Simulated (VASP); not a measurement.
A run of VASP 6.6.1:

Contents of INCAR:

```
  PREC = Accurate
  ENCUT = 500
  EDIFF = 1E-6
  ISMEAR = 0
  SIGMA = 0.2
  LREAL = False
  LASPH = True
  NELM = 120
  ALGO = Normal
  ISIF = 2
  LWAVE = False
  LCHARG = False
  GGA = PE
  NBANDS = 23
  GGA_COMPAT = False
```

Contents of KPOINTS:

```
regular mesh
0
Gamma
  3 3 4
```

POSCAR

```
Al4B3P
1.0
    6.8906324826      0.0000000000      0.0000000000
    0.0000000000      6.8906324826      0.0000000000
    0.0000000000      0.0000000000      3.5970201333
Al B P
4 3 1
Direct
    0.3203057759      0.0000000000      0.6052118072
    0.6796942241      0.0000000000      0.6052118072
    0.0000000000      0.3203057759      0.6052118072
    0.0000000000      0.6796942241      0.6052118072
    0.0000000000      0.0000000000      0.6054780995
    0.5000000000      0.0000000000      0.1052795861
    0.0000000000      0.5000000000      0.1052795861
    0.0000000000      0.0000000000      1.1054341197
```

Potentials or basis: VASP PAW PBE potentials, release 64 (Al, B, P).

The run is started by

```sh
$ cat potpaw_PBE.64/Al/POTCAR potpaw_PBE.64/B/POTCAR potpaw_PBE.64/P/POTCAR > POTCAR
$ mpirun -np 1 vasp_std > vasp.out
```

Hardware: 1 thread of Intel Xeon 8481C, with other jobs on the host.

Q: How long does it take, and how much memory?

A: It took 41 s on 1 thread of Intel Xeon 8481C (shared host), peak memory 0.26 GiB. Counts: scf iterations 16, k points 9.
